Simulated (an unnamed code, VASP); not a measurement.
Bi in VASP and in the unnamed code

```xyz
2
Lattice="2.0457 1.3123 3.9540 -2.0457 1.3123 3.9540 0.0000 -2.6246 3.9540" Properties=species:S:1:pos:R:3 pbc="T T T"
Bi    0.0000    0.0000    2.7744
Bi    0.0000    0.0000    9.0876
```

Change from the starting cell: strain -0.1000 x Voigt [1, 0, 0, 0, 0, 0], atoms carried along.

Alike in both runs: task single point; functional PBE; k mesh 12 × 12 × 12; occupations gaussian, width 0.15 eV; no spin polarisation.

```csv
,VASP,unnamed code
version,VASP 6.6.1,unnamed code
potentials or method,"VASP PAW PBE potentials, release 64 (Bi_d)","scalar-relativistic, plane waves, PAW"
plane-wave cutoff (eV),520,420
valence electrons in the cell,30,30
```

|  | VASP | unnamed code | unnamed code less VASP |
| --- | --- | --- | --- |
| gap on the k mesh at the Fermi level (eV) | none | none | - |
| pressure (GPa) | 9.2 | 9.2 | +0.06 |
| traceless stress, the component that is largest in VASP (GPa) | 4.51 | 4.53 | +0.014 |
| rms of the force components (eV/Å) | 0.529 | 0.524 | -0.0053 |

Atom by atom the forces differ by 0.006 eV/Å (rms over components). A gap of «none» marks a metal or a gap that the smearing closes. The functional is the same, so the differences come from potentials, cutoffs and numerics.

Spin-orbit coupling is off throughout.

Time and hardware:

- unnamed code: 30 s of wall time on 1 thread of an Arm Neoverse V1, started by `dft run input.yaml --threads 1 --pin off --max-ram 2560MiB --backend cpu --events-out ev --progress --plain --runs-dir out`.

Each time is that of a single run on a host shared with other jobs, which can slow it. A run may also have computed things that aren't shown. The unnamed code was a development build.
